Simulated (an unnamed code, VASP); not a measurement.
**CdSe: VASP beside the unnamed code**

The input POSCAR:

```
CdSe
1.0
    0.0000000000      3.0678017004      3.0678017004
    3.1696527169      0.0000000000      3.0678017004
    3.1696527169      3.0678017004      0.0000000000
Cd Se
1 1
Direct
    0.0000000000      0.0000000000      0.0000000000
    0.7500000000      0.7500000000      0.7500000000
```

File INCAR.step1:

```
PREC = Accurate
ENCUT = 550
ISMEAR = 0
SIGMA = 0.01
LREAL = False
LASPH = True
NELM = 120
NBANDS = 16
GGA = PE
ALGO = Normal
EDIFF = 1E-5
LWAVE = True
LCHARG = False
GGA_COMPAT = False
```

Contents of INCAR.step2:

```
PREC = Accurate
ENCUT = 550
EDIFF = 1E-6
ISMEAR = 0
SIGMA = 0.01
LREAL = False
LASPH = True
NELM = 120
ALGO = Normal
ISIF = 2
LWAVE = False
LCHARG = False
METAGGA = R2SCAN
LMIXTAU = True
NBANDS = 16
ISTART = 1
GGA_COMPAT = False
```

KPOINTS

```
Automatic mesh
0
Gamma
  8 8 8
```

Input for the unnamed code:

```yaml
crystal:
  lattice:
    - [0.0, 3.0678017004, 3.0678017004]
    - [3.1696527169, 0.0, 3.0678017004]
    - [3.1696527169, 3.0678017004, 0.0]
  atoms:
    - { symbol: Cd, position: [0.0, 0.0, 0.0] }
    - { symbol: Se, position: [0.75, 0.75, 0.75] }
kpoints:
  mp_grid: { grid: [8, 8, 8] }
  band_path:
    path:
      - [0.0, 0.0, 0.0]
      - [-0.5, -0.5, 0.0]
      - [-0.375, -0.375, 0.25]
      - [-0.375, 0.0, 0.375]
      - [0.0, 0.0, 0.5]
      - [-0.5, -0.25, 0.25]
    npoints: 1
hamiltonian:
  xc: r2scan
scf:
  occupations: { method: fixed }
  n_extra_bands: 4
output:
  forces: true
  stress: true
  eigenvalues: true
```

Change from the starting cell: uniaxial_x strain +3.3%.

Alike in both runs: task single point; functional r2SCAN; k mesh 8 × 8 × 8; no spin polarisation.

|  | VASP | unnamed code |
| --- | --- | --- |
| version | VASP 6.6.1 | unnamed code |
| potentials or method | VASP PAW PBE potentials, release 64 (Cd, Se) | plane waves, PAW |
| plane-wave cutoff (eV) | 550 | 500 |
| occupations | gaussian, width 0.01 eV | fixed |
| valence electrons in the cell | 18 | 36 |

```csv
,VASP,unnamed code,unnamed code less VASP
gap on the k mesh at the Fermi level (eV),0.92,0.93,+0.011
pressure (GPa),-1.4,-1.6,-0.18
"traceless stress, the component that is largest in VASP (GPa)",-0.43,-0.44,-0.004
```

VASP's potentials were made for PBE, not for r2SCAN. VASP's potentials hold 18 valence electrons a cell and the unnamed code's 36, so a difference there can come from the potentials and not from the codes.

Run times:

|  | VASP | unnamed code |
| --- | --- | --- |
| wall time | not given | 6 s |
| run on | 1 core | 4 threads |
| processor | AMD EPYC 9R45 (Zen 5) | Arm Neoverse V1 |
| launch command | `mpirun -np 1 vasp_std > vasp.out` | `dft run input.yaml --threads 4 --pin off --max-ram 4608MiB --backend cpu --events-out ev --progress --plain --runs-dir out` |

Each time is that of a single run on a host shared with other jobs, which can slow it. A time includes anything else that the run computed. The unnamed code was a development build. These times show the scale of the cost.
